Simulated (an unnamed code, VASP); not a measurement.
## Zr3Si2 in VASP and in the unnamed code

```
Zr Si
1.0
     5.17181    0.00000    0.00000
    -2.58591    4.47892    0.00000
     0.00000    0.00000    3.50437
Zr Si
3 2
Direct
  0.50000 0.00000 0.34142
  0.00000 0.50000 0.34142
  0.50000 0.50000 0.34142
  0.00000 0.00000 0.64128
  0.00000 0.00000 0.10971
```

Alike in both runs: task single point; functional PBE; k mesh 6 × 6 × 6; occupations gaussian, width 0.1 eV; no spin polarisation.

|  | VASP | unnamed code |
| --- | --- | --- |
| version | VASP 6.6.1 | unnamed code |
| potentials or method | VASP PAW PBE potentials, release 64 (Zr_sv, Si), cutoff 520 eV | scalar-relativistic, plane waves, PAW |
| valence electrons in the cell | 44 | 44 |

```csv
,VASP,unnamed code,unnamed code less VASP
gap on the k mesh at the Fermi level (eV),none,none,-
rms of the force components (eV/Å),5.760,5.807,+0.0475
```

Atom by atom the forces differ by 0.048 eV/Å (rms over components). A gap of «none» marks a metal or a gap that the smearing closes.

How long it took:

- unnamed code: 5.4 s of wall time on 1 thread of an AMD EPYC 7R43 (Zen 3), started by `dft run input.yaml --threads 1 --pin off --max-ram 2560MiB --backend cpu --events-out ev --progress --plain --runs-dir out`.

Each time is that of a single run on a shared host, so it is rough. A run may also have computed things that aren't shown. The unnamed code was a development build. These times show the scale of the cost.
